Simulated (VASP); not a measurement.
**Zr7O16 (a cell with a defect): single point with PBE**

Zr7O16 (a cell with a defect):

```xyz
23
Lattice="-3.6208 3.6208 5.2842 3.6208 -3.6208 5.2842 3.6208 3.6208 -5.2842" Properties=species:S:1:pos:R:3 pbc="T T T"
Zr   -0.2629    0.0462    0.2767
Zr    3.5330    0.1047   -0.0142
Zr   -0.1061    3.7673   -0.2104
Zr   -0.3078   -0.0939    5.5663
Zr    1.8303    1.8768   -2.4263
Zr    1.6822   -5.2514    2.9674
Zr   -2.0181    1.8914    2.5424
O     0.0471    1.0277    2.1084
O     3.3701    1.6541    1.5273
O    -0.4973    5.2068    1.2073
O     0.4915    0.6162    7.3096
O     3.3707    1.9441   -1.0127
O     4.2032   -2.0205    4.5289
O     0.4582    1.6194    4.7844
O     3.7436    2.1282    4.0334
O     1.7714    3.8482   -1.3289
O     2.3663    0.0890    3.4614
O    -0.9084    3.3946    3.2735
O     1.8088    3.6707    4.1465
O     1.7875   -0.4918    0.5357
O     5.0965   -0.1605    1.4541
O     1.5144    3.2775    1.2364
O     2.0169   -1.0690    5.9002
```

* Program: VASP 6.6.1
* Task: single point
* Functional: PBE
* Potentials or basis: VASP PAW PBE potentials, release 64 (Zr_sv, O)
* Cutoff: 520 eV
* k mesh: 1 × 1 × 1
* Occupations: fermi-dirac, width 0.01 eV
* Spin: no spin polarisation

* Largest force: 0.064 eV/Å

Forces on the atoms (eV/Å):
```
Zr   0.003 -0.015  0.009
Zr   0.058  0.006 -0.002
Zr   0.042 -0.009  0.029
Zr   0.008  0.006 -0.006
Zr   0.008  0.013 -0.006
Zr  -0.009  0.004 -0.020
Zr  -0.010 -0.034  0.011
O   -0.010  0.003  0.003
O   -0.010 -0.006 -0.003
O   -0.006  0.013  0.010
O   -0.008 -0.012  0.012
O    0.007 -0.010 -0.009
O    0.004  0.015  0.000
O    0.009  0.023 -0.014
O   -0.002  0.008  0.007
O    0.005 -0.004 -0.003
O   -0.021 -0.026 -0.045
O    0.018  0.028  0.011
O   -0.001  0.020  0.004
O   -0.058 -0.023  0.014
O   -0.001  0.002  0.007
O   -0.020 -0.002  0.007
O   -0.005 -0.001 -0.016
```

Levels at points of the mesh, in eV from the Fermi level:
| k point | band 90 | band 91 | band 92 | band 93 | band 94 | band 95 |
| --- | --- | --- | --- | --- | --- | --- |
| (0.00, 0.00, 0.00) | -0.45 | -0.35 | -0.25 | 3.77 | 3.96 | 4.05 |

Wall time 84 s on 1 thread of Intel Xeon 8481C, on a shared host, peak memory 0.39 GiB.

Caveat: the k points lie up to 1.05 Å⁻¹ apart, too coarse for converged energies, forces and pressures; the cell carries a net charge on a neutralising background, which shifts energy and pressure; the cell is charged against a uniform background, so pressure and absolute levels hang on convention.
